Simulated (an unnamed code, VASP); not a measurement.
HO: VASP beside the unnamed code

```
CELL_PARAMETERS angstrom
7.66719 0.00000 0.00000
-3.83359 6.63998 0.00000
0.00000 0.00000 26.33404
ATOMIC_POSITIONS crystal
O 0.71802 0.90850 0.65136
O 0.63497 0.71168 0.62737
H 0.76944 0.00037 0.62174
H 0.51013 0.69338 0.61086
```

Alike in both runs: task single point; functional PBE; dispersion D3(BJ); k mesh 3 × 3 × 1; occupations gaussian, width 0.05 eV; no spin polarisation.

|  | VASP | unnamed code |
| --- | --- | --- |
| version | VASP 6.6.1 | unnamed code |
| potentials or method | VASP PAW PBE potentials, release 64 (O, H) | scalar-relativistic, plane waves, PAW |
| plane-wave cutoff (eV) | 520 | 420 |
| valence electrons in the cell | 14 | 14 |

|  | VASP | unnamed code | unnamed code less VASP |
| --- | --- | --- | --- |
| gap on the k mesh at the Fermi level (eV) | 4.88 | 4.91 | +0.031 |
| rms of the force components (eV/Å) | 0.390 | 0.414 | +0.0238 |

Atom by atom the forces differ by 0.088 eV/Å (rms over components).

Run times:

|  | VASP | unnamed code |
| --- | --- | --- |
| wall time | not given | 1.9 s |
| run on | 1 core | 4 threads |
| processor | Intel Xeon 8259CL | AMD EPYC 9R45 (Zen 5) |
| launch command | `mpirun -np 1 vasp_std > vasp.out` | `dft run input.yaml --threads 4 --pin off --max-ram 10240MiB --backend cpu --events-out ev --progress --plain --runs-dir out` |

Each run was timed once on a host shared with other jobs, which can slow it. A run may also have computed things that aren't shown. The unnamed code was a development build. These times show the scale of the cost.
